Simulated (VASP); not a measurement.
# Si2W (I4/mmm) in VASP: a series of runs

The runs below take Si2W through single point, relaxation of cell and atoms, with PBEsol+U, PBE, PBEsol.

Everything below comes from runs of VASP 6.6.1. Logs are shortened: lines on timing, memory, paths and dates and some standing lists are left out, and cuts for length are marked.

## (1) The cell of the first run

Symmetry: I4/mmm, No. 139, tetragonal system. The conventional cell has a = 3.214 Å, b = 3.214 Å, c = 7.830 Å, α = 90.00°, β = 90.00°, γ = 90.00°. Within 3.4 Å of W (site symmetry 4/mmm) lie 10 Si at 2.62 Å and 4 W at 3.21 Å. Si (site symmetry 4mm) has 9 Si at 2.59 to 3.21 Å and 5 W at 2.62 Å within 3.4 Å.

## (2) Single point, PBEsol+U

File INCAR:

```
PREC     = Accurate       # precision mode
ENCUT    = 520            # plane-wave cutoff, eV
EDIFF    = 1E-6           # SCF threshold, eV
ISMEAR   = -1             # smearing method
SIGMA    = 0.05           # smearing width, eV
LREAL    = F              # projectors in reciprocal space
LASPH    = T              # aspherical terms in the spheres
NELM     = 150            # most SCF steps
ALGO     = Normal         # electronic algorithm
ISIF     = 2              # what is computed and relaxed
LWAVE    = F              # write WAVECAR
LCHARG   = F              # write CHGCAR
LMAXMIX  = 4              # l up to which the mixer works
LDAU     = T              # DFT+U
LDAUTYPE = 2            
LDAUL    = 2 -1           # shell
LDAUU    = 2 0            # U, eV
LDAUJ    = 0 0          
LDAUPRINT= 1            
GGA      = PS             # functional
NBANDS   = 18             # bands
```

File KPOINTS:

```
Automatic mesh
0
Gamma
  12 12 12
```

File POSCAR:

```
Si2W
1.0
   -1.6069000000      1.6069000000      3.9149500000
    1.6069000000     -1.6069000000      3.9149500000
    1.6069000000      1.6069000000     -3.9149500000
W Si
1 2
Direct
    0.0000000000      0.0000000000      0.0000000000
    0.6653000000      0.6653000000      0.0000000000
    0.3347000000      0.3347000000      0.0000000000
```

Potentials or basis: VASP PAW PBE potentials, release 64 (W_sv, Si).

On the command line:

```bash
> cat potpaw_PBE.64/W_sv/POTCAR potpaw_PBE.64/Si/POTCAR > POTCAR
> mpirun -np 1 vasp_std > vasp.out
```

OUTCAR:

```text
PREC = Accurate
   ENCUT = 520
   EDIFF = 1E-6
   ISMEAR = -1
   LREAL = F
   LASPH = T
   NELM = 150
   ISIF = 2
   GGA = PS

 ion  position               nearest neighbor table
   1  0.000  0.000  0.000-   2 2.62   2 2.62   2 2.62   3 2.62   2 2.62   3 2.62   3 2.62   3 2.62
                             2 2.62   3 2.62
   2  0.665  0.665  0.000-   3 2.59   1 2.62   1 2.62   1 2.62   1 2.62   1 2.62   3 2.63   3 2.63
                             3 2.63   3 2.63
   3  0.335  0.335  0.000-   2 2.59   1 2.62   1 2.62   1 2.62   1 2.62   1 2.62   2 2.63   2 2.63
                             2 2.63   2 2.63

  LATTYP: Found a body centered tetragonal cell.
 ALAT       =     3.2138000000
 C/A-ratio  =     2.4363370465

  Lattice vectors:

 A1 = (  -1.6069000000,   1.6069000000,   3.9149500000)
 A2 = (   1.6069000000,  -1.6069000000,   3.9149500000)
 A3 = (   1.6069000000,   1.6069000000,  -3.9149500000)

Analysis of symmetry for initial positions (statically):
=====================================================================
 Subroutine PRICEL returns:
 Original cell was already a primitive cell.

 Routine SETGRP: Setting up the symmetry group for a
 body centered tetragonal supercell.

 Subroutine GETGRP returns: Found 16 space group operations
 (whereof 16 operations were pure point group operations)
 out of a pool of 16 trial point group operations.

The static configuration has the point symmetry D_4h.

Analysis of symmetry for dynamics (positions and initial velocities):
=====================================================================
 Subroutine PRICEL returns:
 Original cell was already a primitive cell.

 Routine SETGRP: Setting up the symmetry group for a
 body centered tetragonal supercell.

 Subroutine GETGRP returns: Found 16 space group operations
 (whereof 16 operations were pure point group operations)
 out of a pool of 16 trial point group operations.

The dynamic configuration has the point symmetry D_4h.

 Subroutine INISYM returns: Found 16 space group operations
 (whereof 16 operations are pure point group operations),
 and found     1 'primitive' translations

----------------------------------------------------------------------------------------

                                     Primitive cell

  volume of cell :      40.4356

  direct lattice vectors                    reciprocal lattice vectors
    -1.606900000  1.606900000  3.914950000     0.000000000  0.311158131  0.127715552
     1.606900000 -1.606900000  3.914950000     0.311158131  0.000000000  0.127715552
     1.606900000  1.606900000 -3.914950000     0.311158131  0.311158131  0.000000000

  length of vectors
     4.526708376  4.526708376  4.526708376     0.336348992  0.336348992  0.440044048

  position of ions in fractional coordinates (direct lattice)
     0.000000000  0.000000000  0.000000000
     0.665300000  0.665300000  0.000000000
     0.334700000  0.334700000  0.000000000

  ion indices of the primitive-cell ions
   primitive index   ion index
                 1           1
                 2           2
                 3           3

----------------------------------------------------------------------------------------

 KPOINTS: Automatic mesh

Automatic generation of k-mesh.
 Grid dimensions read from file:
 generate k-points for:   12   12   12

 Generating k-lattice:

  Cartesian coordinates                     Fractional coordinates (reciprocal lattice)
     0.000000000  0.025929844  0.010642963     0.083333333  0.000000000  0.000000000
     0.025929844  0.000000000  0.010642963     0.000000000  0.083333333  0.000000000
     0.025929844  0.025929844  0.000000000     0.000000000  0.000000000  0.083333333

  Length of vectors
[... 45 lines left out ...]
 SYSTEM =  unknown system
   PREC   = accura    normal or accurate (medium, high low for compatibility)
   ISTART =      0    job   : 0-new  1-cont  2-samecut
   ICHARG =      2    charge: 1-file 2-atom 10-const
   ISPIN  =      1    spin polarized calculation?
   LNONCOLLINEAR =      F non collinear calculations
   LSORBIT =      F    spin-orbit coupling
   LASPH  =      T    aspherical Exc in radial PAW
   ENCUT  =  520.0 eV  38.22 Ry    6.18 a.u.   8.42  8.42  8.42*2*pi/ulx,y,z
   NELM   =    150;   NELMIN=  2; NELMDL= -5     # of ELM steps
   EDIFF  = 0.1E-05   stopping-criterion for ELM
   LREAL  =      F    real-space projection
   EDIFFG = 0.1E-04   stopping-criterion for IOM
   NSW    =      0    number of steps for IOM
   IBRION =     -1    ionic relax: 0-MD 1-quasi-New 2-CG
   NFREE  =      0    steps in history (QN), initial steepest desc. (CG)
   ISIF   =      2    stress and relaxation
   ISYM   =      2    0-nonsym 1-usesym 2-fastsym
   POTIM  = 0.5000    time-step for ionic-motion
   TEBEG  =    0.0;   TEEND  =   0.0 temperature during run
   PSTRESS=    0.0 pullay stress
   NELECT =      22.0000    total number of electrons
   NUPDOWN=      -1.0000    fix difference up-down
   EMIN   =  10.00;   EMAX   =-10.00  energy-range for DOS
   EFERMI =   0.00;   METHOD = LEGACY
   ISMEAR =    -1;   SIGMA  =   0.05  broadening in eV -4-tet -1-fermi 0-gaus
   EFERMI_NEDOS =   21; number of points for ismear=-14 and -15
   IALGO  =     38    algorithm
   IMIX   =      4    mixing-type and parameters
     AMIX     =   0.40;   BMIX     =  1.00
     AMIX_MAG =   1.60;   BMIX_MAG =  1.00
  volume/ion in A,a.u.               =      13.48        90.96
  Fermi-wavevector in a.u.,A,eV,Ry     =   1.336476  2.525573 24.302284  1.786167
  Thomas-Fermi vector in A             =   2.465099
   LORBIT       =      0    0 simple, 1 ext, 2 COOP (PROOUT), +10 PAW based schemes
 LDA+U is selected, type is set to LDAUTYPE =  2
   angular momentum for each species LDAUL =     2   -1
   U (eV)           for each species LDAUU =   2.0  0.0
   J (eV)           for each species LDAUJ =   0.0  0.0
   GGA     = PS    functional components
   LHFCALC =     F    Hartree Fock is set to
   AEXX    =    0.0000 exact exchange contribution
   IVDW    =     0    specifies the selected vdW correction
   LEPSILON=     F    determine dielectric tensor
   LRPA    =     F    only Hartree local field effects (RPA)
 non-spin polarized calculation
  energy-cutoff  :      520.00
  volume of cell :       40.44
 maximum number of plane-waves:      1118
 NGX is ok and might be reduce to    36

atom =   1  type =  1  l = 2

 onsite density matrix

spin component  1

  0.4109  0.0000  0.0000  0.0000  0.0000
  0.0000  0.4111  0.0000  0.0000  0.0000
  0.0000  0.0000  0.3191 -0.0000  0.0000
  0.0000  0.0000 -0.0000  0.4111 -0.0000
  0.0000  0.0000  0.0000 -0.0000  0.2608

spin component  2

  0.4109  0.0000  0.0000  0.0000  0.0000
  0.0000  0.4111  0.0000  0.0000  0.0000
  0.0000  0.0000  0.3191 -0.0000  0.0000
  0.0000  0.0000 -0.0000  0.4111 -0.0000
  0.0000  0.0000  0.0000 -0.0000  0.2608

 occupancies and eigenvectors

  o =  0.2608  v =  0.0000  0.0000 -0.0000 -0.0000  1.0000  0.0000  0.0000  0.0000  0.0000  0.0000      0.0000  0.0000  0.0000  0.0000  0.0000  0.0000  0.0000  0.0000  0.0000  0.0000
  o =  0.2608  v =  0.0000  0.0000  0.0000  0.0000  0.0000  0.0000  0.0000 -0.0000 -0.0000  1.0000      0.0000  0.0000  0.0000  0.0000  0.0000  0.0000  0.0000  0.0000  0.0000  0.0000
  o =  0.3191  v =  0.0000  0.0000  1.0000  0.0000  0.0000  0.0000  0.0000  0.0000  0.0000  0.0000      0.0000  0.0000  0.0000  0.0000  0.0000  0.0000  0.0000  0.0000  0.0000  0.0000
  o =  0.3191  v =  0.0000  0.0000  0.0000  0.0000  0.0000  0.0000  0.0000  1.0000  0.0000  0.0000      0.0000  0.0000  0.0000  0.0000  0.0000  0.0000  0.0000  0.0000  0.0000  0.0000
  o =  0.4109  v =  1.0000  0.0000  0.0000  0.0000  0.0000  0.0000  0.0000  0.0000  0.0000  0.0000      0.0000  0.0000  0.0000  0.0000  0.0000  0.0000  0.0000  0.0000  0.0000  0.0000
  o =  0.4109  v =  0.0000  0.0000  0.0000  0.0000  0.0000  1.0000  0.0000  0.0000  0.0000  0.0000      0.0000  0.0000  0.0000  0.0000  0.0000  0.0000  0.0000  0.0000  0.0000  0.0000
  o =  0.4111  v =  0.0000  0.0000  0.0000  0.0000  0.0000  0.0000 -0.4834 -0.0000 -0.8754  0.0000      0.0000  0.0000  0.0000  0.0000  0.0000  0.0000  0.0000  0.0000  0.0000  0.0000
  o =  0.4111  v =  0.0000 -0.4834 -0.0000 -0.8754  0.0000  0.0000  0.0000  0.0000  0.0000  0.0000      0.0000  0.0000  0.0000  0.0000  0.0000  0.0000  0.0000  0.0000  0.0000  0.0000
  o =  0.4111  v =  0.0000  0.0000  0.0000  0.0000  0.0000  0.0000  0.8754  0.0000 -0.4834 -0.0000      0.0000  0.0000  0.0000  0.0000  0.0000  0.0000  0.0000  0.0000  0.0000  0.0000
  o =  0.4111  v =  0.0000  0.8754  0.0000 -0.4834 -0.0000  0.0000  0.0000  0.0000  0.0000  0.0000      0.0000  0.0000  0.0000  0.0000  0.0000  0.0000  0.0000  0.0000  0.0000  0.0000

 number of electron      21.9999999 magnetization

 Free energy of the ion-electron system (eV)
  ---------------------------------------------------
  ext. energy  EPLUGINS =         0.00000000
  ---------------------------------------------------
  free energy    TOTEN  =       -24.35695721 eV

  energy without entropy =      -24.35477582  energy(sigma->0) =      -24.35586651

 E-fermi :  11.9381     XC(G=0): -12.6093

 val. band max:       11.8647160757   @ k =  -0.3333  -0.4167   0.3333
 cond. band min:      11.9511436153   @ k =  -0.4167  -0.4167   0.3333
 fundamental gap:      0.0864275396
 Fermi energy:        11.9381492309

 k-point     1 :       0.0000    0.0000    0.0000
  band No.  band energies     occupation
      1     -62.1083      2.00000
      2     -26.3537      2.00000
      3     -26.3422      2.00000
      4     -26.3422      2.00000
      5      -2.1909      2.00000
      6       5.0807      2.00000
[... 481 lines left out ...]
      5       0.9035      2.00000
      6       3.5979      2.00000
[... 10 lines left out ...]
     17      18.9783      0.00000
     18      20.2580      0.00000

 [... further k-points ...]

------------------------ aborting loop because EDIFF is reached ----------------------------------------

  FORCE on cell =-STRESS in cart. coord.  units (eV):
  Direction    XX          YY          ZZ          XY          YZ          ZX
  --------------------------------------------------------------------------------------
  -------------------------------------------------------------------------------------
  Total        0.0056047      0.0056047      0.0924690      0.0000000      0.0000000     -0.0000000
  in kB        0.2220740      0.2220740      3.6638927      0.0000000      0.0000000     -0.0000000
  external PRESSURE =       1.3693469 kB  Pullay stress =       0.0000000 kB

 VOLUME and BASIS-vectors are now :
 -----------------------------------------------------------------------------
  energy-cutoff  :      520.00
  volume of cell :       40.44
      direct lattice vectors                 reciprocal lattice vectors
    -1.606900000  1.606900000  3.914950000     0.000000000  0.311158131  0.127715552
     1.606900000 -1.606900000  3.914950000     0.311158131  0.000000000  0.127715552
     1.606900000  1.606900000 -3.914950000     0.311158131  0.311158131  0.000000000

 POSITION                                       TOTAL-FORCE (eV/Angst)
 -----------------------------------------------------------------------------------
      0.00000      0.00000      0.00000         0.000000      0.000000      0.000000
      0.00000      0.00000      5.20923        -0.000000     -0.000000      0.015131
      0.00000      0.00000      2.62067         0.000000      0.000000     -0.015131
 -----------------------------------------------------------------------------------
    total drift:                               -0.000000     -0.000000      0.000000

  FREE ENERGIE OF THE ION-ELECTRON SYSTEM (eV)
  ---------------------------------------------------
  free  energy   TOTEN  =       -24.3569572090 eV

  energy  without entropy=      -24.3547758173  energy(sigma->0) =      -24.35586651
```

It took 52 s on 1 thread of Intel Xeon 6975P-C (Granite Rapids), shared host; peak memory 0.28 GiB.

What came out:

- Free energy: -24.3570 eV
- Pressure: 0.1 GPa
- Largest force: 0.015 eV/Å
- Band gap on the k mesh: zero (bands 11 and 12 overlap by 1.30 eV)

Forces in eV/Å, atoms in the order of the input:
```
W    0.000  0.000  0.000
Si   0.000  0.000  0.015
Si   0.000  0.000 -0.015
```

Levels at points of the mesh, in eV from the Fermi level:
```csv
k point,band 7,band 8,band 9,band 10,band 11,band 12,band 13,band 14,band 15,band 16
"(0.00, 0.00, 0.00)",-3.78,-3.21,-2.87,-2.87,0.58,2.71,2.86,3.01,3.01,4.69
"(0.50, 0.00, 0.00)",-5.78,-4.91,-2.83,-2.72,-0.47,2.76,2.87,3.89,4.42,5.03
"(0.50, 0.50, 0.00)",-6.06,-5.51,-5.04,-3.29,-1.84,2.76,3.19,3.20,3.88,4.23
"(0.50, 0.50, 0.50)",-3.75,-2.54,-0.88,-0.88,-0.53,-0.53,0.76,4.47,4.88,6.15
```

Eigenvalues of the final occupation matrices:
```csv
site,spin,trace,eigenvalues
site 1 d,1,1.81,0.26 0.32 0.41 0.41 0.41
site 1 d,2,1.81,0.26 0.32 0.41 0.41 0.41
```

Caveat: the PAW data sets were made with another functional, which shifts forces and pressure a little; spin-orbit coupling is left out, which moves the levels of the heavy elements; U without spin polarisation on a metal has little footing; the U is typed as a test and isn't derived for this compound.

[end of part 1 of 2]

The gap in the log of VASP goes by the Fermi energy; the results here count the filled bands.